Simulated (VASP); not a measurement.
# LiF (F-43m) in VASP: a series of runs, part 2 of 2

VASP 6.6.1. Earlier steps stand in the parts before.

## 3. Phonons, r2SCAN+D3(BJ)

This run uses another cell than the first one, of 9.67 Å³/atom.

The input, INCAR:

```
ALGO     = Normal         # electronic algorithm
EDIFF    = 1E-8           # SCF threshold, eV
ENCUT    = 520            # plane-wave cutoff, eV
IBRION   = 6              # ionic algorithm
ISIF     = 2              # what is computed and relaxed
ISMEAR   = 0              # smearing method
IVDW     = 12             # dispersion correction
LASPH    = True           # aspherical terms in the spheres
LCHARG   = False          # write CHGCAR
LMIXTAU  = True         
LREAL    = False          # projectors in reciprocal space
LWAVE    = False          # write WAVECAR
METAGGA  = R2SCAN         # meta-GGA
NELM     = 100            # most SCF steps
NFREE    = 2            
NSW      = 1              # ionic steps
POTIM    = 0.015          # step
PREC     = Accurate       # precision mode
SIGMA    = 0.01           # smearing width, eV
VDW_A1   = 0.49484001   
VDW_A2   = 5.73083694   
VDW_S6   = 1.0          
VDW_S8   = 0.78981345
```

The input, KPOINTS:

```
k-points
0
Gamma
  10 10 10
```

The input, POSCAR:

```
LiF
1.0
    0.0000000000      2.1306000000      2.1306000000
    2.1306000000      0.0000000000      2.1306000000
    2.1306000000      2.1306000000      0.0000000000
Li F
1 1
Direct
    0.0000000000      0.0000000000      0.0000000000
    0.2500000000      0.2500000000      0.2500000000
```

Potentials or basis: VASP PAW PBE potentials, release 64 (Li_sv, F).

The run is started by

```
$ cat potpaw_PBE.64/Li_sv/POTCAR potpaw_PBE.64/F/POTCAR > POTCAR
$ mpirun -np 1 vasp_std > vasp.out
```

OUTCAR:

```text
EDIFF = 1E-8
   ENCUT = 520
   IBRION = 6
   ISIF = 2
   ISMEAR = 0
   IVDW = 12
   LASPH = True
   LREAL = False
   METAGGA = R2SCAN
   NELM = 100
   NFREE = 2
   NSW = 1
   POTIM = 0.015
   PREC = Accurate
 IVDW          = 12

 ion  position               nearest neighbor table
   1  0.000  0.000  0.000-   2 1.85   2 1.85   2 1.85   2 1.85
   2  0.250  0.250  0.250-   1 1.85   1 1.85   1 1.85   1 1.85

  LATTYP: Found a face centered cubic cell.
 ALAT       =     4.2612000000

  Lattice vectors:

 A1 = (   0.0000000000,   2.1306000000,   2.1306000000)
 A2 = (   2.1306000000,   0.0000000000,   2.1306000000)
 A3 = (   2.1306000000,   2.1306000000,   0.0000000000)

Analysis of symmetry for initial positions (statically):
=====================================================================
 Subroutine PRICEL returns:
 Original cell was already a primitive cell.

 Routine SETGRP: Setting up the symmetry group for a
 face centered cubic supercell.

 Subroutine GETGRP returns: Found 24 space group operations
 (whereof 24 operations were pure point group operations)
 out of a pool of 48 trial point group operations.

The static configuration has the point symmetry T_d .

Analysis of symmetry for dynamics (positions and initial velocities):
=====================================================================
 Subroutine PRICEL returns:
 Original cell was already a primitive cell.

 Routine SETGRP: Setting up the symmetry group for a
 face centered cubic supercell.

 Subroutine GETGRP returns: Found 24 space group operations
 (whereof 24 operations were pure point group operations)
 out of a pool of 48 trial point group operations.

The dynamic configuration has the point symmetry T_d .

 Subroutine INISYM returns: Found 24 space group operations
 (whereof 24 operations are pure point group operations),
 and found     1 'primitive' translations

----------------------------------------------------------------------------------------

[... 310 lines left out ...]
  free energy    TOTEN  =       -11.80347271 eV

  energy without entropy =      -11.80347271  energy(sigma->0) =      -11.80347271

 E-fermi :  -2.8923     XC(G=0):  -9.4846

 val. band max:       -3.0562151232   @ k =   0.0000   0.0000   0.0000
 cond. band min:       5.7935538962   @ k =   0.0000   0.0000   0.0000
 fundamental gap:      8.8497690193
 Fermi energy:        -2.8922710378

 k-point     1 :       0.0000    0.0000    0.0000
  band No.  band energies     occupation
      1     -44.4556      2.00000
      2     -23.5581      2.00000
      3      -3.0884      2.00000
      4      -3.0718      2.00000
      5      -3.0562      2.00000
      6       5.7936      0.00000
      7      18.1520      0.00000
      8      18.1619      0.00000
      9      18.1737      0.00000
[... 265 lines left out ...]
 k-point    24 :       0.4000    0.3000    0.0000
  band No.  band energies     occupation
      1     -44.4100      2.00000
      2     -23.3808      2.00000
      3      -4.3780      2.00000
      4      -3.7162      2.00000
      5      -3.7057      2.00000
      6       8.3497      0.00000
      7      14.7359      0.00000
      8      17.9645      0.00000
      9      18.0732      0.00000

 [... further k-points ...]

------------------------ aborting loop because EDIFF is reached ----------------------------------------

 Edisp (eV)   -0.14237

 E8    (eV) :    -0.0399
[... 25 lines left out ...]
  FREE ENERGIE OF THE ION-ELECTRON SYSTEM (eV)
  ---------------------------------------------------
  free  energy   TOTEN  =       -11.9458394401 eV

  energy  without entropy=      -11.9458394401  energy(sigma->0) =      -11.94583944

 INTERNAL STRAIN TENSORS FROM DISPLACED ATOMS
 ============================================

 INTERNAL STRAIN TENSOR FOR ION    1 for displacements in x,y,z  (eV/Angst):
          X           Y           Z          XY          YZ          ZX
  --------------------------------------------------------------------------------
  x    -0.00000     0.00000     0.00000     0.00000     3.42214     0.00000
  y    -0.00000    -0.00000    -0.00000     0.00000     0.00000     3.42214
  z     0.00000     0.00000    -0.00000     3.42214     0.00000     0.00000

 INTERNAL STRAIN TENSOR FOR ION    2 for displacements in x,y,z  (eV/Angst):
          X           Y           Z          XY          YZ          ZX
  --------------------------------------------------------------------------------
  x     0.00000    -0.00000    -0.00000     0.00000    -3.32841     0.00000
  y    -0.00000     0.00000    -0.00000     0.00000     0.00000    -3.32841
  z    -0.00000    -0.00000     0.00000    -3.32841     0.00000     0.00000

 Eigenvectors and eigenvalues of the dynamical matrix
 ----------------------------------------------------

   1 f  =   14.264301 THz    89.625244 2PiTHz  475.805852 cm-1    58.992381 meV
             X         Y         Z           dx          dy          dz
      0.000000  0.000000  0.000000     0.864550   -0.000000    0.000000
      1.065300  1.065300  1.065300    -0.502546    0.000000    0.000000
[... 21 lines left out ...]
   6 f/i=    0.275795 THz     1.732873 2PiTHz    9.199542 cm-1     1.140597 meV
             X         Y         Z           dx          dy          dz
      0.000000  0.000000  0.000000     0.000000    0.000000   -0.502546
      1.065300  1.065300  1.065300     0.000000    0.000000   -0.864550

 ELASTIC MODULI CONTR FROM IONIC RELAXATION (kBar)
 Direction    XX          YY          ZZ          XY          YZ          ZX
 --------------------------------------------------------------------------------
 XX          -0.0000     -0.0000      0.0000     -0.0000      0.0000      0.0000
 YY          -0.0000     -0.0000     -0.0000     -0.0000     -0.0000      0.0000
 ZZ           0.0000     -0.0000     -0.0000      0.0000     -0.0000      0.0000
 XY          -0.0000     -0.0000      0.0000   -225.8862      0.0000      0.0000
 YZ           0.0000     -0.0000     -0.0000      0.0000   -225.8862      0.0000
 ZX           0.0000      0.0000      0.0000      0.0000      0.0000   -225.8862
 --------------------------------------------------------------------------------
```

Run time: 5.7 min. Hardware: 1 thread of Intel Xeon Platinum 8375C at 2.90GHz (Ice Lake), shared host; peak memory 0.19 GiB.

Results:

| Item | Value |
| --- | --- |
| Highest phonon frequency at Γ, LO-TO splitting left out | 476 cm⁻¹ |
| Dispersion energy per atom | -0.071 eV |

Phonon frequencies in cm⁻¹ (negative: imaginary):
| q point | frequencies |
| --- | --- |
| (0.000, 0.000, 0.000) | -9 -9 -9 476 476 476 |

Caveat: the cutoff is under 1.25 times the usual one of these potentials, so pressure, stress and relaxed cells hold a basis-set (Pulay) error; the PAW data sets were made with another functional, which shifts forces and pressure a little.
